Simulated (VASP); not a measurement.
# SnTe (Fm-3m) in VASP: single point with PBE

Aim: the single point of SnTe with PBE.

Program: VASP 6.6.1. These are calculated values, not measurements. Logs are shortened: lines on timing, memory, paths and dates and some standing lists are left out, and cuts for length are marked.

## Step 1: The cell of the first run

It takes space group Fm-3m (No. 225, cubic). The conventional cell has a = 6.411 Å, b = 6.411 Å, c = 6.411 Å, α = 90.00°, β = 90.00°, γ = 90.00°. Within 4.2 Å of Sn (site symmetry m-3m) lie 6 Te at 3.21 Å. Te (site symmetry m-3m) has 6 Sn at 3.21 Å within 4.2 Å.

## Step 2: Single point, PBE

File INCAR:

```
SYSTEM = SnTe
PREC = Accurate
ENCUT = 500
EDIFF = 1E-6
ISMEAR = 0
SIGMA = 0.01
LREAL = .FALSE.
LASPH = .TRUE.
NELM = 120
ALGO = Normal
ISIF = 2
LWAVE = .FALSE.
LCHARG = .FALSE.
GGA = PE
NBANDS = 17
GGA_COMPAT = .FALSE.
```

File KPOINTS:

```
Automatic mesh
0
G
  10 10 10
  0 0 0
```

File POSCAR:

```
SnTe
1.0
    0.0000000000      3.2054535714      3.2054535714
    3.2054535714      0.0000000000      3.2054535714
    3.2054535714      3.2054535714      0.0000000000
Sn Te
1 1
Direct
    0.0000000000      0.0000000000      0.0000000000
    0.5000000000      0.5000000000      0.5000000000
```

Potentials or basis: VASP PAW PBE potentials, release 64 (Sn_d, Te).

Launch:

```
$ cat potpaw_PBE.64/Sn_d/POTCAR potpaw_PBE.64/Te/POTCAR > POTCAR
$ mpirun -np 1 vasp_std > vasp.out
```

OUTCAR:

```text
SYSTEM = SnTe
   PREC = Accurate
   ENCUT = 500
   EDIFF = 1E-6
   ISMEAR = 0
   LREAL = .FALSE.
   LASPH = .TRUE.
   NELM = 120
   ISIF = 2
   GGA = PE

 ion  position               nearest neighbor table
   1  0.000  0.000  0.000-   2 3.21   2 3.21   2 3.21   2 3.21   2 3.21   2 3.21
   2  0.500  0.500  0.500-   1 3.21   1 3.21   1 3.21   1 3.21   1 3.21   1 3.21

  LATTYP: Found a face centered cubic cell.
 ALAT       =     6.4109071428

  Lattice vectors:

 A1 = (   0.0000000000,   3.2054535714,   3.2054535714)
 A2 = (   3.2054535714,   0.0000000000,   3.2054535714)
 A3 = (   3.2054535714,   3.2054535714,   0.0000000000)

Analysis of symmetry for initial positions (statically):
=====================================================================
 Subroutine PRICEL returns:
 Original cell was already a primitive cell.

 Routine SETGRP: Setting up the symmetry group for a
 face centered cubic supercell.

 Subroutine GETGRP returns: Found 48 space group operations
 (whereof 48 operations were pure point group operations)
 out of a pool of 48 trial point group operations.

The static configuration has the point symmetry O_h .

Analysis of symmetry for dynamics (positions and initial velocities):
=====================================================================
 Subroutine PRICEL returns:
 Original cell was already a primitive cell.

 Routine SETGRP: Setting up the symmetry group for a
 face centered cubic supercell.

 Subroutine GETGRP returns: Found 48 space group operations
 (whereof 48 operations were pure point group operations)
 out of a pool of 48 trial point group operations.

The dynamic configuration has the point symmetry O_h .

 Subroutine INISYM returns: Found 48 space group operations
 (whereof 48 operations are pure point group operations),
 and found     1 'primitive' translations

----------------------------------------------------------------------------------------

                                     Primitive cell

  volume of cell :      65.8716

  direct lattice vectors                    reciprocal lattice vectors
     0.000000000  3.205453571  3.205453571    -0.155984165  0.155984165  0.155984165
     3.205453571  0.000000000  3.205453571     0.155984165 -0.155984165  0.155984165
     3.205453571  3.205453571  0.000000000     0.155984165  0.155984165 -0.155984165

  length of vectors
     4.533195914  4.533195914  4.533195914     0.270172500  0.270172500  0.270172500

  position of ions in fractional coordinates (direct lattice)
     0.000000000  0.000000000  0.000000000
     0.500000000  0.500000000  0.500000000

[... 78 lines left out ...]
   EDIFFG = 0.1E-04   stopping-criterion for IOM
   NSW    =      0    number of steps for IOM
   IBRION =     -1    ionic relax: 0-MD 1-quasi-New 2-CG
   NFREE  =      0    steps in history (QN), initial steepest desc. (CG)
   ISIF   =      2    stress and relaxation
   ISYM   =      2    0-nonsym 1-usesym 2-fastsym
   POTIM  = 0.5000    time-step for ionic-motion
   TEBEG  =    0.0;   TEEND  =   0.0 temperature during run
   PSTRESS=    0.0 pullay stress
   NELECT =      20.0000    total number of electrons
   NUPDOWN=      -1.0000    fix difference up-down
   EMIN   =  10.00;   EMAX   =-10.00  energy-range for DOS
   EFERMI =   0.00;   METHOD = LEGACY
   ISMEAR =     0;   SIGMA  =   0.01  broadening in eV -4-tet -1-fermi 0-gaus
   EFERMI_NEDOS =   21; number of points for ismear=-14 and -15
   IALGO  =     38    algorithm
   IMIX   =      4    mixing-type and parameters
     AMIX     =   0.40;   BMIX     =  1.00
     AMIX_MAG =   1.60;   BMIX_MAG =  1.00
  volume/ion in A,a.u.               =      32.94       222.26
  Fermi-wavevector in a.u.,A,eV,Ry     =   1.100319  2.079302 16.472604  1.210702
  Thomas-Fermi vector in A             =   2.236728
   LORBIT       =      0    0 simple, 1 ext, 2 COOP (PROOUT), +10 PAW based schemes
   GGA     = PE    functional components
   LHFCALC =     F    Hartree Fock is set to
   AEXX    =    0.0000 exact exchange contribution
   IVDW    =     0    specifies the selected vdW correction
   LEPSILON=     F    determine dielectric tensor
   LRPA    =     F    only Hartree local field effects (RPA)
 non-spin polarized calculation
 Gauss-broadening in eV      SIGMA  =   0.01
  energy-cutoff  :      500.00
  volume of cell :       65.87
 maximum number of plane-waves:      1695
 NGX is ok and might be reduce to    36

 number of electron      20.0000005 magnetization

 Free energy of the ion-electron system (eV)
  ---------------------------------------------------
  ext. energy  EPLUGINS =         0.00000000
  ---------------------------------------------------
  free energy    TOTEN  =        -7.56495439 eV

  energy without entropy =       -7.56495434  energy(sigma->0) =       -7.56495437

 E-fermi :   6.3462     XC(G=0):  -9.2637

 val. band max:        6.3197956193   @ k =   0.5000   0.0000   0.0000
 cond. band min:       6.3725904449   @ k =   0.5000   0.0000   0.0000
 fundamental gap:      0.0527948257
 Fermi energy:         6.3461929284

 k-point     1 :       0.0000    0.0000    0.0000
  band No.  band energies     occupation
      1     -15.5593      2.00000
      2     -15.5593      2.00000
      3     -15.5563      2.00000
      4     -15.5563      2.00000
      5     -15.5563      2.00000
      6      -6.1041      2.00000
[... 457 lines left out ...]
      4     -15.5499      2.00000
      5     -15.5496      2.00000
      6      -5.0313      2.00000
[... 9 lines left out ...]
     16      15.4041      0.00000
     17      15.8562      0.00000

 [... further k-points ...]

------------------------ aborting loop because EDIFF is reached ----------------------------------------

  FORCE on cell =-STRESS in cart. coord.  units (eV):
  Direction    XX          YY          ZZ          XY          YZ          ZX
  --------------------------------------------------------------------------------------
  -------------------------------------------------------------------------------------
  Total       -0.0249017     -0.0249017     -0.0249017      0.0000000      0.0000000      0.0000000
  in kB       -0.6056773     -0.6056773     -0.6056773      0.0000000      0.0000000      0.0000000
  external PRESSURE =      -0.6056773 kB  Pullay stress =       0.0000000 kB

 VOLUME and BASIS-vectors are now :
 -----------------------------------------------------------------------------
  energy-cutoff  :      500.00
  volume of cell :       65.87
      direct lattice vectors                 reciprocal lattice vectors
     0.000000000  3.205453571  3.205453571    -0.155984165  0.155984165  0.155984165
     3.205453571  0.000000000  3.205453571     0.155984165 -0.155984165  0.155984165
     3.205453571  3.205453571  0.000000000     0.155984165  0.155984165 -0.155984165

 POSITION                                       TOTAL-FORCE (eV/Angst)
 -----------------------------------------------------------------------------------
      0.00000      0.00000      0.00000        -0.000000     -0.000000     -0.000000
      3.20545      3.20545      3.20545         0.000000      0.000000      0.000000
 -----------------------------------------------------------------------------------
    total drift:                               -0.000000      0.000000      0.000000

  FREE ENERGIE OF THE ION-ELECTRON SYSTEM (eV)
  ---------------------------------------------------
  free  energy   TOTEN  =        -7.5649543869 eV

  energy  without entropy=       -7.5649543445  energy(sigma->0) =       -7.56495437
```

Wall time 52 s (1 thread of Intel Xeon 8481C, shared host); peak memory 0.22 GiB.

Results:

```yaml
Free_energy: -7.5650 eV
Pressure: -0.1 GPa
Band_gap_on_the_k_mesh: 0.05 eV
```

Caveat: semilocal functionals underestimate gaps, and a narrow one can read as zero; spin-orbit coupling is left out, which moves the levels of the heavy elements. A k mesh can miss the band edges.
